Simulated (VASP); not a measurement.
# SnSe2 (P-3m1) in VASP: settings compared

Aim: see how the results for SnSe2 move with the level of theory and the settings. Levels: PBE, r2SCANh. Tasks: single point.

All numbers are computed with VASP 6.6.1; they aren't measurements. Logs are shortened: lines on timing, memory, paths and dates and some standing lists are left out, and cuts for length are marked.

## 1. The cell of the first run

Symmetry: P-3m1, No. 164, trigonal system. The conventional cell has a = 3.811 Å, b = 3.811 Å, c = 6.136 Å, α = 90.00°, β = 90.00°, γ = 120.00°. Within 3.5 Å of Sn (site symmetry -3m) lie 6 Se at 2.68 Å. Within 3.5 Å of Se (site symmetry 3m) lie 3 Sn at 2.68 Å.

## 2. Single point, PBE

The input, INCAR:

```
ALGO = Normal
EDIFF = 1E-6
ENCUT = 500
GGA = PE
GGA_COMPAT = False
ISIF = 2
ISMEAR = 0
LASPH = True
LCHARG = True
LELF = True
LREAL = False
LVHAR = True
LWAVE = False
NBANDS = 20
NELM = 120
PREC = Accurate
SIGMA = 0.01
```

The input, KPOINTS:

```
k-points
0
Gamma
  3 3 2
```

The input, POSCAR:

```
SnSe2
1.0
    3.8110000000      0.0000000000      0.0000000000
   -1.9055000000      3.3004228138      0.0000000000
    0.0000000000      0.0000000000      6.1360000000
Sn Se
1 2
Direct
    0.0000000000      0.0000000000      0.0000000000
    0.3333333333      0.6666666667      0.2490000000
    0.6666666667      0.3333333333      0.7510000000
```

Potentials or basis: VASP PAW PBE potentials, release 64 (Sn_d, Se).

Command:

```sh
cat potpaw_PBE.64/Sn_d/POTCAR potpaw_PBE.64/Se/POTCAR > POTCAR
mpirun -np 1 vasp_std > vasp.out
```

OUTCAR:

```text
EDIFF = 1E-6
   ENCUT = 500
   GGA = PE
   ISIF = 2
   ISMEAR = 0
   LASPH = True
   LREAL = False
   NELM = 120
   PREC = Accurate

 ion  position               nearest neighbor table
   1  0.000  0.000  0.000-   2 2.68   3 2.68   2 2.68   3 2.68   3 2.68   2 2.68
   2  0.333  0.667  0.249-   1 2.68   1 2.68   1 2.68
   3  0.667  0.333  0.751-   1 2.68   1 2.68   1 2.68

  LATTYP: Found a hexagonal cell.
 ALAT       =     3.8110000000
 C/A-ratio  =     1.6100760955

  Lattice vectors:

 A1 = (   3.8110000000,   0.0000000000,   0.0000000000)
 A2 = (  -1.9055000000,   3.3004228138,   0.0000000000)
 A3 = (   0.0000000000,   0.0000000000,   6.1360000000)

Analysis of symmetry for initial positions (statically):
=====================================================================
 Subroutine PRICEL returns:
 Original cell was already a primitive cell.

 Routine SETGRP: Setting up the symmetry group for a
 hexagonal supercell.

 Subroutine GETGRP returns: Found 12 space group operations
 (whereof 12 operations were pure point group operations)
 out of a pool of 24 trial point group operations.

The static configuration has the point symmetry D_3d.

Analysis of symmetry for dynamics (positions and initial velocities):
=====================================================================
 Subroutine PRICEL returns:
 Original cell was already a primitive cell.

 Routine SETGRP: Setting up the symmetry group for a
 hexagonal supercell.

 Subroutine GETGRP returns: Found 12 space group operations
 (whereof 12 operations were pure point group operations)
 out of a pool of 24 trial point group operations.

The dynamic configuration has the point symmetry D_3d.

 Subroutine INISYM returns: Found 12 space group operations
 (whereof 12 operations are pure point group operations),
 and found     1 'primitive' translations

----------------------------------------------------------------------------------------

                                     Primitive cell

  volume of cell :      77.1781

  direct lattice vectors                    reciprocal lattice vectors
     3.811000000  0.000000000  0.000000000     0.262398321  0.151495741  0.000000000
    -1.905500000  3.300422814  0.000000000     0.000000000  0.302991482  0.000000000
     0.000000000  0.000000000  6.136000000     0.000000000  0.000000000  0.162972621

  length of vectors
     3.811000000  3.811000000  6.136000000     0.302991482  0.302991482  0.162972621

  position of ions in fractional coordinates (direct lattice)
     0.000000000  0.000000000  0.000000000
     0.333333333  0.666666667  0.249000000
     0.666666667  0.333333333  0.751000000

  ion indices of the primitive-cell ions
   primitive index   ion index
                 1           1
                 2           2
                 3           3

----------------------------------------------------------------------------------------

 KPOINTS: k-points

Automatic generation of k-mesh.
 Grid dimensions read from file:
 generate k-points for:    3    3    2

 Generating k-lattice:

  Cartesian coordinates                     Fractional coordinates (reciprocal lattice)
     0.087466107  0.050498580  0.000000000     0.333333333  0.000000000  0.000000000
     0.000000000  0.100997161  0.000000000     0.000000000  0.333333333  0.000000000
     0.000000000  0.000000000  0.081486310     0.000000000  0.000000000  0.500000000

  Length of vectors
     0.100997161  0.100997161  0.081486310

  Shift w.r.t. Gamma in fractional coordinates (k-lattice)
     0.000000000  0.000000000  0.000000000

 Subroutine IBZKPT returns following result:
 ===========================================

 Found      6 irreducible k-points:

 Following reciprocal coordinates:
            Coordinates               Weight
  0.000000  0.000000  0.000000      1.000000
  0.333333  0.000000  0.000000      6.000000
  0.333333  0.333333  0.000000      2.000000
  0.000000  0.000000  0.500000      1.000000
  0.333333  0.000000  0.500000      6.000000
  0.333333  0.333333  0.500000      2.000000
   k-points           NKPTS =      6   k-points in BZ     NKDIM =      6   number of bands    NBANDS=     20
   number of dos      NEDOS =    301   number of ions     NIONS =      3
   total plane-waves  NPLWV =  37632
   dimension x,y,z NGX =    28 NGY =   28 NGZ =   48
   dimension x,y,z NGXF=    56 NGYF=   56 NGZF=   96
   ions per type =               1   2
   NGX,Y,Z   is equivalent  to a cutoff of  12.21, 12.21, 13.00 a.u.
   NGXF,Y,Z  is equivalent  to a cutoff of  24.43, 24.43, 26.01 a.u.
 SYSTEM =  unknown system
   PREC   = accura    normal or accurate (medium, high low for compatibility)
   ISTART =      0    job   : 0-new  1-cont  2-samecut
   ICHARG =      2    charge: 1-file 2-atom 10-const
   ISPIN  =      1    spin polarized calculation?
   LNONCOLLINEAR =      F non collinear calculations
   LSORBIT =      F    spin-orbit coupling
   LASPH  =      T    aspherical Exc in radial PAW
   ENCUT  =  500.0 eV  36.75 Ry    6.06 a.u.   6.95  6.95 11.19*2*pi/ulx,y,z
   NELM   =    120;   NELMIN=  2; NELMDL= -5     # of ELM steps
   EDIFF  = 0.1E-05   stopping-criterion for ELM
   LREAL  =      F    real-space projection
   EDIFFG = 0.1E-04   stopping-criterion for IOM
   NSW    =      0    number of steps for IOM
   IBRION =     -1    ionic relax: 0-MD 1-quasi-New 2-CG
   NFREE  =      0    steps in history (QN), initial steepest desc. (CG)
   ISIF   =      2    stress and relaxation
   ISYM   =      2    0-nonsym 1-usesym 2-fastsym
   POTIM  = 0.5000    time-step for ionic-motion
   TEBEG  =    0.0;   TEEND  =   0.0 temperature during run
   PSTRESS=    0.0 pullay stress
   NELECT =      26.0000    total number of electrons
   NUPDOWN=      -1.0000    fix difference up-down
   EMIN   =  10.00;   EMAX   =-10.00  energy-range for DOS
   EFERMI =   0.00;   METHOD = LEGACY
   ISMEAR =     0;   SIGMA  =   0.01  broadening in eV -4-tet -1-fermi 0-gaus
   EFERMI_NEDOS =   21; number of points for ismear=-14 and -15
   IALGO  =     38    algorithm
   IMIX   =      4    mixing-type and parameters
     AMIX     =   0.40;   BMIX     =  1.00
     AMIX_MAG =   1.60;   BMIX_MAG =  1.00
  volume/ion in A,a.u.               =      25.73       173.61
  Fermi-wavevector in a.u.,A,eV,Ry     =   1.139116  2.152617 17.654722  1.297585
  Thomas-Fermi vector in A             =   2.275820
   LORBIT       =      0    0 simple, 1 ext, 2 COOP (PROOUT), +10 PAW based schemes
   GGA     = PE    functional components
   LHFCALC =     F    Hartree Fock is set to
   AEXX    =    0.0000 exact exchange contribution
   IVDW    =     0    specifies the selected vdW correction
   LEPSILON=     F    determine dielectric tensor
   LRPA    =     F    only Hartree local field effects (RPA)
 non-spin polarized calculation
 Gauss-broadening in eV      SIGMA  =   0.01
  energy-cutoff  :      500.00
  volume of cell :       77.18
 maximum number of plane-waves:      1968
 NGX is ok and might be reduce to    28

 number of electron      26.0000006 magnetization

 Free energy of the ion-electron system (eV)
  ---------------------------------------------------
  ext. energy  EPLUGINS =         0.00000000
  ---------------------------------------------------
  free energy    TOTEN  =       -11.35363900 eV

  energy without entropy =      -11.35363900  energy(sigma->0) =      -11.35363900

 E-fermi :   4.3137     XC(G=0):  -9.4234

 val. band max:        4.2214403543   @ k =   0.0000   0.0000   0.0000
 cond. band min:       5.2946349936   @ k =   0.0000   0.0000   0.0000
 fundamental gap:      1.0731946393
 Fermi energy:         4.3136857327

 k-point     1 :       0.0000    0.0000    0.0000
  band No.  band energies     occupation
      1     -17.1090      2.00000
      2     -17.1090      2.00000
      3     -17.0902      2.00000
      4     -17.0639      2.00000
      5     -17.0639      2.00000
      6      -9.7761      2.00000
      7      -7.9776      2.00000
      8      -1.8529      2.00000
      9       3.5242      2.00000
     10       3.5242      2.00000
     11       3.8376      2.00000
     12       3.8376      2.00000
     13       4.2214      2.00000
     14       5.2946      0.00000
     15       7.1437      0.00000
     16       8.8343      0.00000
     17       8.8343      0.00000
     18      12.3212      0.00000
     19      13.1378      0.00000
     20      13.1378      0.00000

 k-point     2 :       0.3333    0.0000    0.0000
  band No.  band energies     occupation
      1     -17.1569      2.00000
      2     -17.0986      2.00000
      3     -17.0828      2.00000
      4     -17.0578      2.00000
      5     -17.0410      2.00000
      6      -8.7539      2.00000
      7      -7.5036      2.00000
      8      -2.3954      2.00000
      9       0.1226      2.00000
     10       1.3568      2.00000
     11       1.8503      2.00000
     12       3.6687      2.00000
     13       4.0225      2.00000
     14       5.7314      0.00000
     15       8.1909      0.00000
     16       9.7183      0.00000
     17      10.0159      0.00000
     18      10.9355      0.00000
     19      13.1639      0.00000
     20      14.0058      0.00000

 k-point     3 :       0.3333    0.3333    0.0000
  band No.  band energies     occupation
      1     -17.1369      2.00000
      2     -17.1369      2.00000
      3     -17.0571      2.00000
      4     -17.0538      2.00000
      5     -17.0538      2.00000
      6      -7.6259      2.00000
      7      -7.6259      2.00000
      8      -3.3066      2.00000
      9       0.5079      2.00000
     10       0.5079      2.00000
     11       0.8607      2.00000
     12       2.6962      2.00000
     13       2.6962      2.00000
     14       5.6398      0.00000
     15      10.8696      0.00000
     16      10.8696      0.00000
     17      11.4285      0.00000
     18      11.6130      0.00000
     19      12.6166      0.00000
     20      12.6166      0.00000

 k-point     4 :       0.0000    0.0000    0.5000
  band No.  band energies     occupation
      1     -17.1090      2.00000
      2     -17.1090      2.00000
      3     -17.0901      2.00000
      4     -17.0639      2.00000
      5     -17.0639      2.00000
      6      -9.6059      2.00000
      7      -8.3170      2.00000
      8      -0.9222      2.00000
      9       2.1683      2.00000
     10       3.4345      2.00000
     11       3.4345      2.00000
     12       3.9912      2.00000
     13       3.9912      2.00000
     14       6.6489      0.00000
     15       7.1170      0.00000
     16       8.5617      0.00000
     17       8.5617      0.00000
     18      12.3900      0.00000
     19      12.5814      0.00000
     20      12.5814      0.00000

 k-point     5 :       0.3333    0.0000    0.5000
  band No.  band energies     occupation
      1     -17.1571      2.00000
      2     -17.0986      2.00000
      3     -17.0828      2.00000
      4     -17.0577      2.00000
      5     -17.0410      2.00000
      6      -8.6096      2.00000
      7      -7.7131      2.00000
      8      -2.3972      2.00000
      9       0.0186      2.00000
     10       2.0099      2.00000
     11       2.2701      2.00000
     12       3.0613      2.00000
     13       3.6743      2.00000
     14       5.4722      0.00000
     15       8.6450      0.00000
     16       9.6872      0.00000
     17      10.3196      0.00000
     18      10.5971      0.00000
     19      13.8713      0.00000
     20      14.0542      0.00000

 k-point     6 :       0.3333    0.3333    0.5000
  band No.  band energies     occupation
      1     -17.1370      2.00000
      2     -17.1370      2.00000
      3     -17.0569      2.00000
      4     -17.0538      2.00000
      5     -17.0538      2.00000
      6      -7.6114      2.00000
      7      -7.6114      2.00000
      8      -3.2402      2.00000
      9       0.0003      2.00000
     10       0.0003      2.00000
     11       0.4890      2.00000
     12       3.8573      2.00000
     13       3.8573      2.00000
     14       6.7699      0.00000
     15       8.9469      0.00000
     16       8.9469      0.00000
     17      10.4365      0.00000
     18      12.4531      0.00000
     19      13.1913      0.00000
     20      13.2947      0.00000

------------------------ aborting loop because EDIFF is reached ----------------------------------------

  FORCE on cell =-STRESS in cart. coord.  units (eV):
  Direction    XX          YY          ZZ          XY          YZ          ZX
  --------------------------------------------------------------------------------------
  -------------------------------------------------------------------------------------
  Total        3.7394854      3.7394854      2.4532487      0.0000000     -0.0000000      0.0000000
  in kB       77.6298132     77.6298132     50.9281953      0.0000000     -0.0000000      0.0000000
  external PRESSURE =      68.7292739 kB  Pullay stress =       0.0000000 kB

 VOLUME and BASIS-vectors are now :
 -----------------------------------------------------------------------------
  energy-cutoff  :      500.00
  volume of cell :       77.18
      direct lattice vectors                 reciprocal lattice vectors
     3.811000000  0.000000000  0.000000000     0.262398321  0.151495741  0.000000000
    -1.905500000  3.300422814  0.000000000     0.000000000  0.302991482  0.000000000
     0.000000000  0.000000000  6.136000000     0.000000000  0.000000000  0.162972621

 POSITION                                       TOTAL-FORCE (eV/Angst)
 -----------------------------------------------------------------------------------
      0.00000      0.00000      0.00000        -0.000000      0.000000      0.000000
     -0.00000      2.20028      1.52786        -0.000000      0.000000      0.698450
      1.90550      1.10014      4.60814         0.000000     -0.000000     -0.698450
 -----------------------------------------------------------------------------------
    total drift:                                0.000000      0.000000      0.000000

  FREE ENERGIE OF THE ION-ELECTRON SYSTEM (eV)
  ---------------------------------------------------
  free  energy   TOTEN  =       -11.3536389960 eV

  energy  without entropy=      -11.3536389960  energy(sigma->0) =      -11.35363900
```

It took 12 s on 1 thread of Intel Xeon 8481C, shared host; peak memory 0.18 GiB.

What came out:

* Free energy: -11.3536 eV
* Pressure: 6.9 GPa
* Largest force: 0.698 eV/Å
* Band gap on the k mesh: 1.07 eV

Forces in eV/Å, atoms in the order of the input:
```
Sn   0.000  0.000  0.000
Se   0.000  0.000  0.698
Se   0.000  0.000 -0.698
```

Stress tensor (GPa, compression positive):
```
7.76 0.00 0.00
0.00 7.76 0.00
0.00 0.00 5.09
```

Caveat: the k points lie up to 0.63 Å⁻¹ apart; spin-orbit coupling is left out, which moves the levels of the heavy elements; this functional lacks dispersion, which binds layers or chains, so the pressure and a relaxed spacing across them are unreliable.

## 3. Single point, r2SCANh

POSCAR is that of step 2.

The input, INCAR.step1:

```
ALGO = Normal
EDIFF = 1E-5
ENCUT = 440
GGA = PE
GGA_COMPAT = False
ISIF = 2
ISMEAR = 0
LASPH = True
LREAL = False
LWAVE = True
NBANDS = 20
NELM = 120
PREC = Accurate
SIGMA = 0.01
```

The input, INCAR.step2:

```
AEXX = 0.1
ALGO = Normal
EDIFF = 1E-6
ENCUT = 440
GGA_COMPAT = False
ISIF = 2
ISMEAR = 0
ISTART = 1
LASPH = True
LCHARG = True
LELF = True
LHFCALC = True
LMIXTAU = True
LREAL = False
LVHAR = True
LWAVE = False
METAGGA = R2SCAN
NBANDS = 20
NELM = 120
PREC = Accurate
PRECFOCK = Normal
SIGMA = 0.01
```

KPOINTS is that of step 2.

Potentials or basis: VASP PAW PBE potentials, release 64 (Sn_d, Se).

Command:

```sh
cat potpaw_PBE.64/Sn_d/POTCAR potpaw_PBE.64/Se/POTCAR > POTCAR
cp INCAR.step1 INCAR
mpirun -np 1 vasp_std > vasp.out
cp INCAR.step2 INCAR
mpirun -np 1 vasp_std > vasp.out
```

Wall time 3.2 min (1 thread of Intel Xeon 8481C, shared host); peak memory 0.19 GiB.

It converged, with:

| Quantity | Value |
| --- | --- |
| Free energy | -51.8246 eV |
| Pressure | 3.8 GPa |
| Largest force | 0.305 eV/Å |
| Band gap on the k mesh | 2.08 eV |

Forces in eV/Å, atoms in the order of the input:
```
Sn   0.000  0.000  0.000
Se   0.000  0.000  0.305
Se   0.000  0.000 -0.305
```

Stress tensor (GPa, compression positive):
```
4.59 0.00 0.00
0.00 4.59 0.00
0.00 0.00 2.35
```

Levels at points of the mesh, in eV from the valence-band top:
```tsv
k point	band 9	band 10	band 11	band 12	band 13	band 14	band 15	band 16	band 17	band 18
(0.00, 0.00, 0.00)	-0.77	-0.77	-0.43	-0.43	0.00	2.08	4.02	5.66	5.66	9.37
(0.00, 0.00, 0.50)	-2.16	-0.87	-0.87	-0.27	-0.27	3.41	4.01	5.37	5.37	9.43
```

Caveat: the k points lie up to 0.63 Å⁻¹ apart; the PAW data sets were made with another functional, which shifts forces and pressure a little; spin-orbit coupling is left out, which moves the levels of the heavy elements.
